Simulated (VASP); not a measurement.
**Si2Mo: single point with PBEsol**

Crystal: Si2Mo.

```
Si Mo
1.0
    -1.62176    1.62176    3.97622
     1.62176   -1.62176    3.97622
     1.62176    1.62176   -3.97622
Si Mo
2 1
Direct
  0.33506 0.29644 0.96138
  0.66494 0.62633 0.96138
  0.00000 0.02261 0.02261
```

This cell differs from its parent crystal: atoms displaced along a vibrational mode, the cell strained.

```yaml
Program: VASP 6.6.1
Task: single point
Functional: PBEsol
Potentials_or_basis: VASP PAW PBE potentials, release 64 (Si, Mo_sv)
Cutoff: 520 eV
k_mesh: 18 × 18 × 18
Occupations: gaussian, width 0.15 eV
Spin: no spin polarisation
```

The pressure is -7.1 GPa and the largest force is 1.631 eV/Å. The band gap on the k mesh is zero (bands 11 and 12 overlap by 0.61 eV).

Forces in eV/Å, atoms in the order of the input:
```
Si   0.815  0.000 -0.082
Si   0.815  0.000  0.082
Mo  -1.631  0.000  0.000
```

Stress tensor (GPa, compression positive):
```
-7.15  0.00  0.00
 0.00 -5.56  0.00
 0.00  0.00 -8.70
```

Levels at points of the mesh, in eV from the Fermi level:
```tsv
k point	band 7	band 8	band 9	band 10	band 11	band 12	band 13	band 14	band 15	band 16
(0.00, 0.00, 0.00)	-3.52	-2.99	-2.57	-2.34	0.27	2.60	3.11	3.50	3.66	4.11
(0.50, 0.00, 0.00)	-4.77	-4.42	-2.49	-2.26	-0.49	2.08	3.07	3.79	4.21	4.65
(0.00, 0.50, 0.00)	-4.98	-4.22	-2.43	-2.43	-0.59	2.17	3.11	3.73	4.13	5.46
(0.50, 0.50, 0.00)	-5.47	-5.17	-4.27	-2.94	-1.17	2.17	2.53	2.82	3.43	4.64
(0.50, 0.50, 0.50)	-3.48	-2.16	-0.65	-0.59	-0.55	-0.15	0.63	4.57	4.66	5.81
```

Run time: 8.8 min on 1 thread of Intel(R) Xeon(R) Platinum 8488C (Sapphire Rapids), with other jobs on the host, peak memory 0.7 GiB.

Caveat: the cell differs from its parent crystal (atoms displaced along a vibrational mode, the cell strained); the cell stands under tension; the PAW data sets were made with another functional, which shifts forces and pressure a little.
